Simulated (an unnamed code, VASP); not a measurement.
## One calculation of Rb5Na2S, two programs

The input INCAR:

```
SYSTEM = Rb5Na2S
PREC     = Accurate       ! precision mode
ENCUT    = 1130           ! plane-wave cutoff, eV
EDIFF    = 1E-7           ! SCF threshold, eV
ISMEAR   = 0              ! smearing method
SIGMA    = 0.1            ! smearing width, eV
LREAL    = .FALSE.        ! projectors in reciprocal space
LASPH    = .TRUE.         ! aspherical terms in the spheres
NELM     = 120            ! most SCF steps
ALGO     = Normal         ! electronic algorithm
ISIF     = 3              ! what is computed and relaxed
LWAVE    = .FALSE.        ! write WAVECAR
LCHARG   = .FALSE.        ! write CHGCAR
GGA      = PE             ! functional
IBRION   = 2              ! ionic algorithm
NSW      = 90             ! ionic steps
EDIFFG   = -0.04          ! ionic threshold
GGA_COMPAT= .FALSE.      
NELMIN   = 4
```

The input KPOINTS:

```
Automatic mesh
0
G
  3 3 2
  0 0 0
```

The input POSCAR:

```
Rb5Na2S
1.0
    6.0784024900      0.0000000000      0.0000000000
   -3.0392012500      5.2640509700      0.0000000000
    0.0000000000      0.0000000000     10.6247174400
Rb Na S
5 2 1
Direct
    0.3333333300      0.6666666700      0.1830378000
    0.6666666700      0.3333333300      0.1830378000
    0.6666666700      0.3333333300      0.8169622000
    0.3333333300      0.6666666700      0.8169622000
    0.0000000000      0.0000000000      0.5000000000
    0.3333333300      0.6666666700      0.5000000000
    0.6666666700      0.3333333300      0.5000000000
    0.0000000000      0.0000000000      0.0000000000
```

Input for the unnamed code:

```yaml
crystal:
  lattice:
    - [6.07840249, 0.0, 0.0]
    - [-3.03920125, 5.26405097, 0.0]
    - [0.0, 0.0, 10.62471744]
  atoms:
    - { symbol: Rb, position: [0.33333333, 0.66666667, 0.1830378] }
    - { symbol: Rb, position: [0.66666667, 0.33333333, 0.1830378] }
    - { symbol: Rb, position: [0.66666667, 0.33333333, 0.8169622] }
    - { symbol: Rb, position: [0.33333333, 0.66666667, 0.8169622] }
    - { symbol: Rb, position: [0.0, 0.0, 0.5] }
    - { symbol: Na, position: [0.33333333, 0.66666667, 0.5] }
    - { symbol: Na, position: [0.66666667, 0.33333333, 0.5] }
    - { symbol: S, position: [0.0, 0.0, 0.0] }
basis:
  ecutwfc: 420
kpoints:
  mp_grid: { grid: [3, 3, 2] }
hamiltonian:
  xc: pbe
scf:
  occupations: { method: gaussian, width: 0.1 }
  lower_state_search: "off"
output:
  forces: true
  stress: true
  eigenvalues: true
relax:
  adjacent_minimum: "off"
  f_tol: 0.04
  max_steps: 70
  cell: { stress_tol: 0.4 }
```

Alike in both runs: task relaxation of cell and atoms; functional PBE; k mesh 3 × 3 × 2; occupations gaussian, width 0.1 eV; no spin polarisation.

|  | VASP | unnamed code |
| --- | --- | --- |
| version | VASP 6.6.1 | unnamed code |
| potentials or method | VASP PAW PBE potentials, release 64 (Rb_sv, Na_sv, S) | scalar-relativistic, plane waves, PAW |
| plane-wave cutoff (eV) | 1130 | 420 |
| valence electrons in the cell | 69 | 69 |

VASP gave:

- gap on the k mesh at the Fermi level, each at its own relaxed structure (eV): none
- relaxed volume (Å³/atom): 52.30
- relaxed length of the cell vector where the two differ most in proportion (Å): 11.723

Which values does the unnamed code return?

gap on the k mesh at the Fermi level, each at its own relaxed structure (eV): none; relaxed volume (Å³/atom): 52.34; relaxed length of the cell vector where the two differ most in proportion (Å): 11.599.

A gap of «none» marks a metal or a gap that the smearing closes.

The k mesh is coarse, so the values compare programs but aren't converged. Noted on VASP's run: the volume moved by over 15 %.

Time and hardware:

- unnamed code: 38 s of wall time on 1 thread of an Arm Neoverse V1, started by `dft run input.yaml --threads 1 --pin off --max-ram 2560MiB --backend cpu --events-out ev --progress --plain --runs-dir out`.

Each time is that of a single run on a host shared with other jobs, which can slow it. The unnamed code's time covers its whole relaxation, of 5 steps. The unnamed code was a development build.
